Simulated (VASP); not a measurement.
# PbO (Pm-3m) in VASP: further runs, part 2 of 2

VASP 6.6.1. Earlier steps stand in the parts before.

### 4 Single point, PBE

This run uses another cell than the first one, of 20.72 Å³/atom.

Contents of INCAR:

```
ALGO     = Normal         # electronic algorithm
EDIFF    = 1E-6           # SCF threshold, eV
ENCUT    = 600            # plane-wave cutoff, eV
GGA      = PE             # functional
GGA_COMPAT= F            
ISIF     = 2              # what is computed and relaxed
ISMEAR   = 0              # smearing method
LASPH    = T              # aspherical terms in the spheres
LCHARG   = T              # write CHGCAR
LELF     = T              # ELF
LREAL    = F              # projectors in reciprocal space
LVHAR    = T            
LWAVE    = F              # write WAVECAR
NBANDS   = 17             # bands
NELM     = 120            # most SCF steps
PREC     = Accurate       # precision mode
SIGMA    = 0.1            # smearing width, eV
```

Contents of KPOINTS:

```
k-points
0
Gamma
  6 6 6
```

Contents of POSCAR:

```
PbO
1.0
    3.4602398500      0.0000000000      0.0000000000
    0.0000000000      3.4602398500      0.0000000000
    0.0000000000      0.0000000000      3.4602398500
Pb O
1 1
Direct
    0.5000000000      0.5000000000      0.5000000000
    0.0000000000      0.0000000000      0.0000000000
```

Potentials or basis: VASP PAW PBE potentials, release 64 (Pb_d, O).

Launch:

```sh
> cat potpaw_PBE.64/Pb_d/POTCAR potpaw_PBE.64/O/POTCAR > POTCAR
> mpirun -np 1 vasp_std > vasp.out
```

OUTCAR:

```text
EDIFF = 1E-6
   ENCUT = 600
   GGA = PE
   ISIF = 2
   ISMEAR = 0
   LASPH = T
   LREAL = F
   NELM = 120
   PREC = Accurate

 ion  position               nearest neighbor table
   1  0.500  0.500  0.500-   2 3.00   2 3.00   2 3.00   2 3.00   2 3.00   2 3.00   2 3.00   2 3.00

   2  0.000  0.000  0.000-   1 3.00   1 3.00   1 3.00   1 3.00   1 3.00   1 3.00   1 3.00   1 3.00

  LATTYP: Found a simple cubic cell.
 ALAT       =     3.4602398500

  Lattice vectors:

 A1 = (   3.4602398500,   0.0000000000,   0.0000000000)
 A2 = (   0.0000000000,   3.4602398500,   0.0000000000)
 A3 = (   0.0000000000,   0.0000000000,   3.4602398500)

Analysis of symmetry for initial positions (statically):
=====================================================================
 Subroutine PRICEL returns:
 Original cell was already a primitive cell.

 Routine SETGRP: Setting up the symmetry group for a
 simple cubic supercell.

 Subroutine GETGRP returns: Found 48 space group operations
 (whereof 48 operations were pure point group operations)
 out of a pool of 48 trial point group operations.

The static configuration has the point symmetry O_h .

Analysis of symmetry for dynamics (positions and initial velocities):
=====================================================================
 Subroutine PRICEL returns:
 Original cell was already a primitive cell.

 Routine SETGRP: Setting up the symmetry group for a
 simple cubic supercell.

 Subroutine GETGRP returns: Found 48 space group operations
 (whereof 48 operations were pure point group operations)
 out of a pool of 48 trial point group operations.

The dynamic configuration has the point symmetry O_h .

 Subroutine INISYM returns: Found 48 space group operations
 (whereof 48 operations are pure point group operations),
 and found     1 'primitive' translations

----------------------------------------------------------------------------------------

                                     Primitive cell

  volume of cell :      41.4304

  direct lattice vectors                    reciprocal lattice vectors
     3.460239850  0.000000000  0.000000000     0.288997308  0.000000000  0.000000000
     0.000000000  3.460239850  0.000000000     0.000000000  0.288997308  0.000000000
     0.000000000  0.000000000  3.460239850     0.000000000  0.000000000  0.288997308

  length of vectors
     3.460239850  3.460239850  3.460239850     0.288997308  0.288997308  0.288997308

  position of ions in fractional coordinates (direct lattice)
     0.500000000  0.500000000  0.500000000
     0.000000000  0.000000000  0.000000000

  ion indices of the primitive-cell ions
   primitive index   ion index
                 1           1
                 2           2

----------------------------------------------------------------------------------------

 KPOINTS: k-points

Automatic generation of k-mesh.
 Grid dimensions read from file:
 generate k-points for:    6    6    6

 Generating k-lattice:

  Cartesian coordinates                     Fractional coordinates (reciprocal lattice)
     0.048166218  0.000000000  0.000000000     0.166666667  0.000000000  0.000000000
     0.000000000  0.048166218  0.000000000     0.000000000  0.166666667  0.000000000
     0.000000000  0.000000000  0.048166218     0.000000000  0.000000000  0.166666667

  Length of vectors
     0.048166218  0.048166218  0.048166218

  Shift w.r.t. Gamma in fractional coordinates (k-lattice)
     0.000000000  0.000000000  0.000000000

 Subroutine IBZKPT returns following result:
 ===========================================

 Found     20 irreducible k-points:

 Following reciprocal coordinates:
            Coordinates               Weight
  0.000000  0.000000  0.000000      1.000000
  0.166667  0.000000  0.000000      6.000000
  0.333333  0.000000  0.000000      6.000000
  0.500000  0.000000  0.000000      3.000000
  0.166667  0.166667  0.000000     12.000000
  0.333333  0.166667  0.000000     24.000000
[... 12 lines left out ...]
  0.500000  0.500000  0.333333      6.000000
  0.500000  0.500000  0.500000      1.000000
   k-points           NKPTS =     20   k-points in BZ     NKDIM =     20   number of bands    NBANDS=     17
   number of dos      NEDOS =    301   number of ions     NIONS =      2
   total plane-waves  NPLWV =  21952
   dimension x,y,z NGX =    28 NGY =   28 NGZ =   28
   dimension x,y,z NGXF=    56 NGYF=   56 NGZF=   56
   ions per type =               1   1
   NGX,Y,Z   is equivalent  to a cutoff of  13.45, 13.45, 13.45 a.u.
   NGXF,Y,Z  is equivalent  to a cutoff of  26.90, 26.90, 26.90 a.u.
 SYSTEM =  unknown system
   PREC   = accura    normal or accurate (medium, high low for compatibility)
   ISTART =      0    job   : 0-new  1-cont  2-samecut
   ICHARG =      2    charge: 1-file 2-atom 10-const
   ISPIN  =      1    spin polarized calculation?
   LNONCOLLINEAR =      F non collinear calculations
   LSORBIT =      F    spin-orbit coupling
   LASPH  =      T    aspherical Exc in radial PAW
   ENCUT  =  600.0 eV  44.10 Ry    6.64 a.u.   6.91  6.91  6.91*2*pi/ulx,y,z
   NELM   =    120;   NELMIN=  2; NELMDL= -5     # of ELM steps
   EDIFF  = 0.1E-05   stopping-criterion for ELM
   LREAL  =      F    real-space projection
   EDIFFG = 0.1E-04   stopping-criterion for IOM
   NSW    =      0    number of steps for IOM
   IBRION =     -1    ionic relax: 0-MD 1-quasi-New 2-CG
   NFREE  =      0    steps in history (QN), initial steepest desc. (CG)
   ISIF   =      2    stress and relaxation
   ISYM   =      2    0-nonsym 1-usesym 2-fastsym
   POTIM  = 0.5000    time-step for ionic-motion
   TEBEG  =    0.0;   TEEND  =   0.0 temperature during run
   PSTRESS=    0.0 pullay stress
   NELECT =      20.0000    total number of electrons
   NUPDOWN=      -1.0000    fix difference up-down
   EMIN   =  10.00;   EMAX   =-10.00  energy-range for DOS
   EFERMI =   0.00;   METHOD = LEGACY
   ISMEAR =     0;   SIGMA  =   0.10  broadening in eV -4-tet -1-fermi 0-gaus
   EFERMI_NEDOS =   21; number of points for ismear=-14 and -15
   IALGO  =     38    algorithm
   IMIX   =      4    mixing-type and parameters
     AMIX     =   0.40;   BMIX     =  1.00
     AMIX_MAG =   1.60;   BMIX_MAG =  1.00
  volume/ion in A,a.u.               =      20.72       139.79
  Fermi-wavevector in a.u.,A,eV,Ry     =   1.284237  2.426857 22.439620  1.649266
  Thomas-Fermi vector in A             =   2.416443
   LORBIT       =      0    0 simple, 1 ext, 2 COOP (PROOUT), +10 PAW based schemes
   GGA     = PE    functional components
   LHFCALC =     F    Hartree Fock is set to
   AEXX    =    0.0000 exact exchange contribution
   IVDW    =     0    specifies the selected vdW correction
   LEPSILON=     F    determine dielectric tensor
   LRPA    =     F    only Hartree local field effects (RPA)
 non-spin polarized calculation
 Gauss-broadening in eV      SIGMA  =   0.10
  energy-cutoff  :      600.00
  volume of cell :       41.43
 maximum number of plane-waves:      1409
 NGX is ok and might be reduce to    28

 number of electron      19.9999991 magnetization

 Free energy of the ion-electron system (eV)
  ---------------------------------------------------
  ext. energy  EPLUGINS =         0.00000000
  ---------------------------------------------------
  free energy    TOTEN  =        -9.37268013 eV

  energy without entropy =       -9.37141702  energy(sigma->0) =       -9.37204858

 E-fermi :   4.3085     XC(G=0): -10.0143

 val. band max:        4.1918735799   @ k =   0.1667   0.1667   0.1667
 cond. band min:       4.3755226678   @ k =   0.5000   0.0000   0.0000
 fundamental gap:      0.1836490879
 Fermi energy:         4.3085001839

 k-point     1 :       0.0000    0.0000    0.0000
  band No.  band energies     occupation
      1     -12.3633      2.00000
      2     -12.3633      2.00000
      3     -12.0182      2.00000
      4     -12.0182      2.00000
      5     -12.0182      2.00000
      6     -11.5180      2.00000
[... 9 lines left out ...]
     16      17.4643      0.00000
     17      21.9835      0.00000
[... 361 lines left out ...]
 k-point    20 :       0.5000    0.5000    0.5000
  band No.  band energies     occupation
      1     -12.1950      2.00000
      2     -12.1950      2.00000
      3     -12.1950      2.00000
      4     -11.9551      2.00000
      5     -11.9551      2.00000
      6     -10.8902      2.00000
[... 9 lines left out ...]
     16      15.7967      0.00000
     17      20.8746      0.00000

------------------------ aborting loop because EDIFF is reached ----------------------------------------

  FORCE on cell =-STRESS in cart. coord.  units (eV):
  Direction    XX          YY          ZZ          XY          YZ          ZX
  --------------------------------------------------------------------------------------
  -------------------------------------------------------------------------------------
  Total       -3.1768906     -3.1768906     -3.1768906     -0.0000000     -0.0000000     -0.0000000
  in kB     -122.8553936   -122.8553936   -122.8553936     -0.0000000     -0.0000000     -0.0000000
  external PRESSURE =    -122.8553936 kB  Pullay stress =       0.0000000 kB

 VOLUME and BASIS-vectors are now :
 -----------------------------------------------------------------------------
  energy-cutoff  :      600.00
  volume of cell :       41.43
      direct lattice vectors                 reciprocal lattice vectors
     3.460239850  0.000000000  0.000000000     0.288997308  0.000000000  0.000000000
     0.000000000  3.460239850  0.000000000     0.000000000  0.288997308  0.000000000
     0.000000000  0.000000000  3.460239850     0.000000000  0.000000000  0.288997308

 POSITION                                       TOTAL-FORCE (eV/Angst)
 -----------------------------------------------------------------------------------
      1.73012      1.73012      1.73012         0.000000      0.000000      0.000000
      0.00000      0.00000      0.00000         0.000000      0.000000      0.000000
 -----------------------------------------------------------------------------------
    total drift:                                0.000000      0.000000      0.000000

  FREE ENERGIE OF THE ION-ELECTRON SYSTEM (eV)
  ---------------------------------------------------
  free  energy   TOTEN  =        -9.3726801271 eV

  energy  without entropy=       -9.3714170242  energy(sigma->0) =       -9.37204858
```

It took 16 s on 1 thread of Intel Xeon 8481C, shared host; peak memory 0.17 GiB.

Results:

| Property | Result |
| --- | --- |
| Free energy | -9.3727 eV |
| Pressure | -12.3 GPa |
| Band gap on the k mesh | 0.18 eV (least direct gap 0.38 eV) |

Caveat: the cell stands under tension; spin-orbit coupling is left out, which moves the levels of the heavy elements. A k mesh can miss the band edges.

### 5 The runs side by side

```csv
task,cell,k mesh,smearing,gap on the mesh (eV),pressure (GPa)
single point,"a = 3.215 Å, 2 atoms",12 × 12 × 12,gaussian 0.02 eV,0.17,-0.2
relaxation of cell and atoms,"relaxed from a = 3.214 Å, 2 atoms",12 × 12 × 12,gaussian 0.02 eV,0.17,0.0
single point,"a = 3.460 Å, 2 atoms",6 × 6 × 6,gaussian 0.1 eV,0.18,-12.3
```

Alike in all rows: level PBE; potentials or basis VASP PAW PBE potentials, release 64 (Pb_d, O); no spin polarisation; cutoff (eV) 600.

Caveats: spin-orbit coupling is left out, which moves the levels of the heavy elements; the relaxation stopped at its first step, so nothing moved (at least some runs); the cell stands under tension (at least some runs).

Total energies depend on the potentials used, so only differences within one code and one set of settings carry meaning.
